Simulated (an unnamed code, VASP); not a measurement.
One calculation of CdTe, two programs

POSCAR

```
CdTe
1.0
    0.0000000000      3.2799551162      3.2471555650
    3.2799551162      0.0000000000      3.2471555650
    3.2799551162      3.2799551162      0.0000000000
Cd Te
1 1
Direct
    0.0000000000      0.0000000000      0.0000000000
    0.2500000000      0.2500000000      0.2500000000
```

File INCAR.step1:

```
SYSTEM = CdTe
  PREC = Accurate
  ENCUT = 520
  EDIFF = 1E-5
  ISMEAR = 0
  SIGMA = 0.01
  LREAL = .False.
  LASPH = .True.
  NELM = 60
  ALGO = Normal
  ISIF = 2
  LWAVE = .True.
  LCHARG = .False.
  NBANDS = 16
  GGA = PE
```

INCAR.step2

```
SYSTEM = CdTe
  PREC = Accurate
  ENCUT = 520
  EDIFF = 1E-7
  ISMEAR = 0
  SIGMA = 0.01
  LREAL = .False.
  LASPH = .True.
  NELM = 60
  ALGO = Normal
  ISIF = 2
  LWAVE = .False.
  LCHARG = .False.
  GGA = PE
  LHFCALC = .True.
  HFSCREEN = 0.2079
  PRECFOCK = Normal
  NBANDS = 16
  ISTART = 1
```

KPOINTS

```
Automatic mesh
0
Gamma
  4 4 4
  0 0 0
```

Input for the unnamed code:

```yaml
crystal:
  lattice:
    - [0.0, 3.2799551162, 3.247155565]
    - [3.2799551162, 0.0, 3.247155565]
    - [3.2799551162, 3.2799551162, 0.0]
  atoms:
    - { symbol: Cd, position: [0.0, 0.0, 0.0] }
    - { symbol: Te, position: [0.25, 0.25, 0.25] }
kpoints:
  mp_grid: { grid: [4, 4, 4] }
  band_path:
    path:
      - [0.0, 0.0, 0.0]
      - [-0.5, -0.5, 0.0]
      - [-0.375, -0.375, 0.25]
      - [-0.375, 0.0, 0.375]
      - [0.0, 0.0, 0.5]
      - [-0.5, -0.25, 0.25]
    npoints: 1
hamiltonian:
  xc: hse06
scf:
  occupations: { method: fixed }
  n_extra_bands: 4
output:
  forces: true
  stress: true
  eigenvalues: true
```

Change from the starting cell: uniaxial_z strain -1.0%.

Alike in both runs: task single point; functional HSE06; k mesh 4 × 4 × 4; no spin polarisation.

|  | VASP | unnamed code |
| --- | --- | --- |
| version | VASP 6.6.1 | unnamed code |
| potentials or method | VASP PAW PBE potentials, release 64 (Cd, Te) | plane waves, PAW |
| plane-wave cutoff (eV) | 520 | 420 |
| occupations | gaussian, width 0.01 eV | fixed |
| valence electrons in the cell | 18 | 36 |

VASP gave:

* gap on the k mesh at the Fermi level (eV): 1.45
* pressure (GPa): 0.7
* traceless stress, the component that is largest in VASP (GPa): 0.12

What did the unnamed code give for the same quantities?

gap on the k mesh at the Fermi level (eV): 1.54; pressure (GPa): 0.7; traceless stress, the component that is largest in VASP (GPa): 0.12.

VASP's potentials hold 18 valence electrons a cell and the unnamed code's 36, so a difference there can come from the potentials and not from the codes. The unnamed code's warnings: stress exchange threshold loose, stress scf threshold loose.

Spin-orbit coupling is off throughout.

Cost of the runs:

|  | unnamed code | VASP |
| --- | --- | --- |
| wall time | 11 s | not given |
| run on | 2 threads | 1 core |
| processor | AMD EPYC 7R13 (Zen 3) | Intel Xeon Platinum 8375C (Ice Lake) |
| GPUs | 1 NVIDIA H100 GPU | none |
| launch command | not recorded | `mpirun -np 1 vasp_std > vasp.out` |

Each run was timed once on a host shared with other jobs, which can slow it. A time includes anything else that the run computed. The unnamed code was a development build. These times show the scale of the cost.
